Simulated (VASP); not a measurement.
# CdO (Fm-3m) in VASP: further runs

Runs on CdO. Level: LDA. Tasks: single point.

All numbers are computed with VASP 6.6.1; they aren't measurements. Logs are shortened: lines on timing, memory, paths and dates and some standing lists are left out, and cuts for length are marked.

### Step 1. The cell of the first run

Symmetry: Fm-3m, No. 225, cubic system. The conventional cell has a = 4.635 Å, b = 4.635 Å, c = 4.635 Å, α = 90.00°, β = 90.00°, γ = 90.00°. Within 3.1 Å of Cd (site symmetry m-3m) lie 6 O at 2.32 Å. Within 3.1 Å of O (site symmetry m-3m) lie 6 Cd at 2.32 Å.

### Step 2. Single point, LDA

INCAR reads:

```
SYSTEM = CdO
ALGO = Normal
EDIFF = 1E-6
ENCUT = 600
GGA_COMPAT = .FALSE.
ISIF = 2
ISMEAR = 0
LASPH = .TRUE.
LCHARG = .FALSE.
LREAL = .FALSE.
LWAVE = .FALSE.
NBANDS = 16
NELM = 120
PREC = Accurate
SIGMA = 0.1
```

KPOINTS reads:

```
k-points
0
G
  16 16 16
  0 0 0
```

POSCAR reads:

```
CdO
1.0
    0.0000000000      2.3175296409      2.3175296409
    2.3175296409      0.0000000000      2.3175296409
    2.3175296409      2.3175296409      0.0000000000
Cd O
1 1
Direct
    0.0000000000      0.0000000000      0.0000000000
    0.5000000000      0.5000000000      0.5000000000
```

Potentials or basis: VASP PAW LDA potentials, release 64 (Cd, O).

Started as:

```
> cat potpaw_LDA.64/Cd/POTCAR potpaw_LDA.64/O/POTCAR > POTCAR
> mpirun -np 1 vasp_std > vasp.out
```

OUTCAR:

```text
SYSTEM = CdO
   EDIFF = 1E-6
   ENCUT = 600
   ISIF = 2
   ISMEAR = 0
   LASPH = .TRUE.
   LREAL = .FALSE.
   NELM = 120
   PREC = Accurate

 ion  position               nearest neighbor table
   1  0.000  0.000  0.000-   2 2.32   2 2.32   2 2.32   2 2.32   2 2.32   2 2.32
   2  0.500  0.500  0.500-   1 2.32   1 2.32   1 2.32   1 2.32   1 2.32   1 2.32

  LATTYP: Found a face centered cubic cell.
 ALAT       =     4.6350592818

  Lattice vectors:

 A1 = (   0.0000000000,   2.3175296409,   2.3175296409)
 A2 = (   2.3175296409,   0.0000000000,   2.3175296409)
 A3 = (   2.3175296409,   2.3175296409,   0.0000000000)

Analysis of symmetry for initial positions (statically):
=====================================================================
 Subroutine PRICEL returns:
 Original cell was already a primitive cell.

 Routine SETGRP: Setting up the symmetry group for a
 face centered cubic supercell.

 Subroutine GETGRP returns: Found 48 space group operations
 (whereof 48 operations were pure point group operations)
 out of a pool of 48 trial point group operations.

The static configuration has the point symmetry O_h .

Analysis of symmetry for dynamics (positions and initial velocities):
=====================================================================
 Subroutine PRICEL returns:
 Original cell was already a primitive cell.

 Routine SETGRP: Setting up the symmetry group for a
 face centered cubic supercell.

 Subroutine GETGRP returns: Found 48 space group operations
 (whereof 48 operations were pure point group operations)
 out of a pool of 48 trial point group operations.

The dynamic configuration has the point symmetry O_h .

 Subroutine INISYM returns: Found 48 space group operations
 (whereof 48 operations are pure point group operations),
 and found     1 'primitive' translations

----------------------------------------------------------------------------------------

                                     Primitive cell

  volume of cell :      24.8946

  direct lattice vectors                    reciprocal lattice vectors
     0.000000000  2.317529641  2.317529641    -0.215746971  0.215746971  0.215746971
     2.317529641  0.000000000  2.317529641     0.215746971 -0.215746971  0.215746971
     2.317529641  2.317529641  0.000000000     0.215746971  0.215746971 -0.215746971

  length of vectors
     3.277481849  3.277481849  3.277481849     0.373684715  0.373684715  0.373684715

  position of ions in fractional coordinates (direct lattice)
     0.000000000  0.000000000  0.000000000
     0.500000000  0.500000000  0.500000000
[... 78 lines left out ...]
   LREAL  =      F    real-space projection
   EDIFFG = 0.1E-04   stopping-criterion for IOM
   NSW    =      0    number of steps for IOM
   IBRION =     -1    ionic relax: 0-MD 1-quasi-New 2-CG
   NFREE  =      0    steps in history (QN), initial steepest desc. (CG)
   ISIF   =      2    stress and relaxation
   ISYM   =      2    0-nonsym 1-usesym 2-fastsym
   POTIM  = 0.5000    time-step for ionic-motion
   TEBEG  =    0.0;   TEEND  =   0.0 temperature during run
   PSTRESS=    0.0 pullay stress
   NELECT =      18.0000    total number of electrons
   NUPDOWN=      -1.0000    fix difference up-down
   EMIN   =  10.00;   EMAX   =-10.00  energy-range for DOS
   EFERMI =   0.00;   METHOD = LEGACY
   ISMEAR =     0;   SIGMA  =   0.10  broadening in eV -4-tet -1-fermi 0-gaus
   EFERMI_NEDOS =   21; number of points for ismear=-14 and -15
   IALGO  =     38    algorithm
   IMIX   =      4    mixing-type and parameters
     AMIX     =   0.40;   BMIX     =  1.00
     AMIX_MAG =   1.60;   BMIX_MAG =  1.00
  volume/ion in A,a.u.               =      12.45        84.00
  Fermi-wavevector in a.u.,A,eV,Ry     =   1.469367  2.776702 29.375526  2.159040
  Thomas-Fermi vector in A             =   2.584753
   LORBIT       =      0    0 simple, 1 ext, 2 COOP (PROOUT), +10 PAW based schemes
   GGA     = CA    functional components
   LHFCALC =     F    Hartree Fock is set to
   AEXX    =    0.0000 exact exchange contribution
   IVDW    =     0    specifies the selected vdW correction
   LEPSILON=     F    determine dielectric tensor
   LRPA    =     F    only Hartree local field effects (RPA)
 non-spin polarized calculation
 Gauss-broadening in eV      SIGMA  =   0.10
  energy-cutoff  :      600.00
  volume of cell :       24.89
 maximum number of plane-waves:       869
 NGX is ok and might be reduce to    28

 number of electron      18.0000002 magnetization

 Free energy of the ion-electron system (eV)
  ---------------------------------------------------
  ext. energy  EPLUGINS =         0.00000000
  ---------------------------------------------------
  free energy    TOTEN  =        -9.33988523 eV

  energy without entropy =       -9.33940188  energy(sigma->0) =       -9.33964355

 E-fermi :   2.2854     XC(G=0): -12.4273

 val. band max:        2.2020691069   @ k =   0.5000   0.0000   0.0000
 cond. band min:       2.2857698793   @ k =   0.0625   0.0000   0.0000
 fundamental gap:      0.0837007724
 Fermi energy:         2.2853815327

 k-point     1 :       0.0000    0.0000    0.0000
  band No.  band energies     occupation
      1     -15.2523      2.00000
      2      -4.5724      2.00000
      3      -4.5724      2.00000
      4      -4.5724      2.00000
      5      -4.2410      2.00000
      6      -4.2410      2.00000
[... 433 lines left out ...]
      3      -4.5688      2.00000
      4      -4.5390      2.00000
      5      -4.3947      2.00000
      6      -4.2623      2.00000
[... 8 lines left out ...]
     15      19.5137      0.00000
     16      21.6338      0.00000

 [... further k-points ...]

------------------------ aborting loop because EDIFF is reached ----------------------------------------

  FORCE on cell =-STRESS in cart. coord.  units (eV):
  Direction    XX          YY          ZZ          XY          YZ          ZX
  --------------------------------------------------------------------------------------
  -------------------------------------------------------------------------------------
  Total        0.2877355      0.2877355      0.2877355      0.0000000      0.0000000      0.0000000
  in kB       18.5181756     18.5181756     18.5181756      0.0000000      0.0000000      0.0000000
  external PRESSURE =      18.5181756 kB  Pullay stress =       0.0000000 kB

 VOLUME and BASIS-vectors are now :
 -----------------------------------------------------------------------------
  energy-cutoff  :      600.00
  volume of cell :       24.89
      direct lattice vectors                 reciprocal lattice vectors
     0.000000000  2.317529641  2.317529641    -0.215746971  0.215746971  0.215746971
     2.317529641  0.000000000  2.317529641     0.215746971 -0.215746971  0.215746971
     2.317529641  2.317529641  0.000000000     0.215746971  0.215746971 -0.215746971

 POSITION                                       TOTAL-FORCE (eV/Angst)
 -----------------------------------------------------------------------------------
      0.00000      0.00000      0.00000        -0.000000      0.000000      0.000000
      2.31753      2.31753      2.31753         0.000000     -0.000000     -0.000000
 -----------------------------------------------------------------------------------
    total drift:                                0.000000      0.000000      0.000000

  FREE ENERGIE OF THE ION-ELECTRON SYSTEM (eV)
  ---------------------------------------------------
  free  energy   TOTEN  =        -9.3398852277 eV

  energy  without entropy=       -9.3394018752  energy(sigma->0) =       -9.33964355
```

Run time: 56 s. Hardware: 1 thread of AMD EPYC 7R43 (Zen 3), shared host; peak memory 0.16 GiB.

What came out:

- Free energy: -9.3399 eV
- Pressure: 1.9 GPa
- Band gap on the k mesh: zero (bands 9 and 10 overlap by 0.43 eV)

Levels at points of the mesh, in eV from the Fermi level:
```csv
k point,band 5,band 6,band 7,band 8,band 9,band 10,band 11,band 12,band 13,band 14
"(0.00, 0.00, 0.00)",-6.53,-6.53,-1.63,-1.63,-1.63,-0.51,14.77,17.07,17.07,17.07
"(0.50, 0.00, 0.00)",-6.23,-6.23,-4.04,-0.08,-0.08,4.21,7.36,11.81,11.81,17.93
"(0.50, 0.50, 0.00)",-6.07,-5.67,-4.83,-2.67,-2.67,3.74,8.47,11.16,13.38,13.38
```

Caveat: semilocal functionals underestimate gaps, and a narrow one can read as zero.

### Step 3. Single point, LDA

INCAR reads:

```
  PREC = Accurate
  ENCUT = 600
  EDIFF = 1E-6
  ISMEAR = 0
  SIGMA = 0.1
  LREAL = F
  LASPH = T
  NELM = 120
  ALGO = Normal
  ISIF = 2
  LWAVE = F
  LCHARG = T
  GGA = CA
  LELF = T
  LVHAR = T
  NBANDS = 16
  GGA_COMPAT = F
```

KPOINTS reads:

```
Automatic mesh
0
Gamma
  16 16 16
```

POSCAR is that of step 2.

Potentials or basis: VASP PAW LDA potentials, release 64 (Cd, O).

Started as:

```
> cat potpaw_LDA.64/Cd/POTCAR potpaw_LDA.64/O/POTCAR > POTCAR
> mpirun -np 1 vasp_std > vasp.out
```

Run time: 54 s. Hardware: 1 thread of AMD EPYC 7R43 (Zen 3), shared host; peak memory 0.16 GiB.

The run converged. Its results:

```yaml
Free_energy: -9.3399 eV
Pressure: 1.9 GPa
Band_gap_on_the_k_mesh: zero (bands 9 and 10 overlap by 0.43 eV)
```

Levels at points of the mesh, in eV from the Fermi level:
| k point | band 6 | band 7 | band 8 | band 9 | band 10 | band 11 | band 12 | band 13 |
| --- | --- | --- | --- | --- | --- | --- | --- | --- |
| (0.00, 0.00, 0.00) | -6.53 | -1.63 | -1.63 | -1.63 | -0.51 | 14.77 | 17.07 | 17.07 |
| (0.50, 0.00, 0.00) | -6.23 | -4.04 | -0.08 | -0.08 | 4.21 | 7.36 | 11.81 | 11.81 |
| (0.50, 0.50, 0.00) | -5.67 | -4.83 | -2.67 | -2.67 | 3.74 | 8.47 | 11.16 | 13.38 |

Caveat: semilocal functionals underestimate gaps, and a narrow one can read as zero.

The gap in the log of VASP goes by the Fermi energy; the results here count the filled bands.